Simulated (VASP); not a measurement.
Write the native input for VASP 6.6.1 that does the following.

```
Task                   : electric field gradients
Functional             : PBEsol
Potentials or basis    : VASP PAW PBE potentials, release 64 (Fe, As)
Cutoff                 : 520 eV
k mesh                 : 2 × 4 × 2
Occupations            : fermi-dirac, width 0.05 eV
Spin                   : collinear spin, ferromagnetic start
Starting moments       : [2.5, 2.5, 2.5, 2.5, 0.0, 0.0, 0.0, 0.0] μB
Dipole correction      : no
Further INCAR settings : ALGO = Normal; EDIFF = 1e-08; NBANDS = 40
```

The structure of FeAs lies in POSCAR:

```
FeAs
1.0
    5.4390000000      0.0000000000      0.0000000000
    0.0000000000      3.3730000000      0.0000000000
    0.0000000000      0.0000000000      6.0280000000
Fe As
4 4
Direct
    0.9900000000      0.7500000000      0.1900000000
    0.0100000000      0.2500000000      0.8100000000
    0.5100000000      0.2500000000      0.6900000000
    0.4900000000      0.7500000000      0.3100000000
    0.8000000000      0.7500000000      0.5800000000
    0.2000000000      0.2500000000      0.4200000000
    0.7000000000      0.2500000000      0.0800000000
    0.3000000000      0.7500000000      0.9200000000
```

One way to write it, as run:

INCAR

```
  PREC = Accurate
  ENCUT = 520
  EDIFF = 1E-8
  ISMEAR = -1
  SIGMA = 0.05
  LREAL = False
  LASPH = True
  NELM = 200
  ALGO = Normal
  ISIF = 2
  LWAVE = False
  LCHARG = False
  ISPIN = 2
  MAGMOM = 2.5 2.5 2.5 2.5 0 0 0 0
  LORBIT = 11
  LMAXMIX = 4
  GGA = PS
  LEFG = True
  NBANDS = 40
  GGA_COMPAT = False
```

KPOINTS

```
Automatic mesh
0
Gamma
  2 4 2
```

Potentials or basis: VASP PAW PBE potentials, release 64 (Fe, As).

Launch:

```bash
$ cat potpaw_PBE.64/Fe/POTCAR potpaw_PBE.64/As/POTCAR > POTCAR
$ mpirun -np 1 vasp_std > vasp.out
```

Results of the run:

```json
{
  "Pressure": "-11.1 GPa",
  "Largest force": "0.611 eV/Å",
  "Net moment": "2.61 μB per cell",
  "Site moments": "Fe +0.71; As -0.04 μB",
  "Largest electric field gradient by atom": "Fe -34.6; As -70.3 V/Å²",
  "Valence electrons inside the program's atomic spheres": "Fe 7.36; As 2.80"
}
```

Caveat: the k points lie up to 0.58 Å⁻¹ apart; without QUAD_EFG the Cq values of the log hold for a quadrupole moment of 1 mb, not for the nuclei; the PAW data sets were made with another functional, which shifts forces and pressure a little; the run started ferromagnetic, and an antiferromagnetic order may lie lower in energy.

Run time: 3 min on 1 thread of Intel(R) Xeon(R) Platinum 8259CL CPU @ 2.50GHz (Skylake/Cascade Lake), on a shared host, peak memory 0.29 GiB.
